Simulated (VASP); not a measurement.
Here is a VASP 6.6.1 calculation.

The input INCAR:

```
PREC = Accurate
ENCUT = 520
EDIFF = 1E-7
ISMEAR = 0
SIGMA = 0.1
LREAL = Auto
LASPH = True
NELM = 60
ALGO = Fast
ISIF = 2
LWAVE = False
LCHARG = False
GGA = PE
NBANDS = 56
```

Contents of KPOINTS:

```
Automatic mesh
0
Gamma
  4 4 4
  0.5 0.5 0.5
```

File POSCAR:

```
Ti4Al12H
1.0
   -3.9797267063      3.9797267063      3.9797267063
    3.9797267063     -3.9797267063      3.9797267063
    3.9797267063      3.9797267063     -3.9797267063
Ti Al H
4 12 1
Direct
    0.4890554411      0.4900606609     -0.0000043973
    0.0099543267      0.0109597978     -0.0000043973
    0.0000870663      0.4999418671      0.4999982780
    0.5000783086     -0.0000668388      0.4999981523
    0.2499904072      0.2500399081      0.4999870963
    0.7499987362      0.7500482370      0.5000049367
    0.7494706848      0.2504120442     -0.0000017589
    0.2496207839      0.7505811882     -0.0000016333
    0.2507374435      0.5117750917      0.2624797070
    0.7494607595     -0.0037368144      0.2456783021
    0.7493858800      0.5039690280      0.7533082599
    0.2502578879     -0.0093835589      0.7408400671
    0.5094163870      0.2497775786      0.2591596298
   -0.0039262746      0.7506559421      0.2466832706
   -0.0117528171      0.2492968923      0.7375110696
    0.5037820805      0.7505805600      0.7543169975
    0.2400292961      0.2599492569     -0.0000346757
```

Potentials or basis: VASP PAW PBE potentials, release 64 (Ti_sv, Al, H).

Run with:

```sh
$ cat potpaw_PBE.64/Ti_sv/POTCAR potpaw_PBE.64/Al/POTCAR potpaw_PBE.64/H/POTCAR > POTCAR
$ mpirun -np 1 vasp_std > vasp.out
```

Estimate the band gap on the k mesh.

zero (an odd number of electrons rules out a gap without spin polarisation).

Predict the largest force.

0.056 eV/Å.

Forces on the atoms (eV/Å):
```
Ti  -0.003  0.003  0.056
Ti  -0.002  0.003 -0.055
Ti   0.004 -0.004  0.000
Ti   0.004 -0.004  0.001
Al  -0.002  0.002  0.000
Al  -0.002  0.002  0.000
Al   0.001 -0.001  0.000
Al   0.000  0.000 -0.001
Al   0.012 -0.004  0.000
Al   0.007 -0.002 -0.001
Al  -0.009  0.007  0.000
Al  -0.020  0.008  0.000
Al  -0.008  0.020  0.000
Al  -0.007  0.009  0.000
Al   0.003 -0.012  0.000
Al   0.002 -0.007 -0.001
H    0.018 -0.018  0.000
```

Cost: the PBE single point behind this (17 atoms in its input) needed 66 min of wall time on one MPI rank of virtual AMD Turin. The host was shared with other jobs.
